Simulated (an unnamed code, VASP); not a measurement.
## LiCl in VASP and in the unnamed code

```
Li Cl
1.0
     2.53141    2.53141    0.00000
    -2.53141    2.53141    0.00000
     0.00000    2.53141    2.53141
Li Cl
1 1
Direct
  0.00000 0.00000 0.00000
  0.50000 0.50000 0.00000
```

Alike in both runs: task single point; functional PBEsol; k mesh 8 × 8 × 8; no spin polarisation.

|  | VASP | unnamed code |
| --- | --- | --- |
| version | VASP 6.6.1 | unnamed code |
| potentials or method | VASP PAW PBE potentials, release 64 (Li_sv, Cl), cutoff 750 eV | all-electron LAPW, scalar-relativistic |
| occupations | gaussian, width 0.01 eV | fixed |

The unnamed code gave:

| Property | Result |
| --- | --- |
| gap on the k mesh at the Fermi level (eV) | 6.35 |
| pressure (GPa) | 0.0 |

Task: What did VASP give for the same quantities?

Result: gap on the k mesh at the Fermi level (eV): 6.36; pressure (GPa): 0.0.

VASP's potentials were made for PBE, not for PBEsol. The unnamed code ran all-electron here, and VASP with PAW potentials.

How long it took:

|  | VASP | unnamed code |
| --- | --- | --- |
| wall time | not given | 4.2 s |
| run on | 1 core | 1 thread |
| processor | Intel Xeon Platinum 8375C (Ice Lake) | Intel Xeon 6975P-C (Granite Rapids) |
| launch command | `mpirun -np 1 vasp_std > vasp.out` | `dft run input.yaml --threads 1 --pin off --max-ram 3072MiB --backend cpu --events-out ev --progress --plain --runs-dir out` |

Each run was timed once on a shared host, so it is rough. A run may also have computed things that aren't shown. The unnamed code was a development build. These times show the scale of the cost.
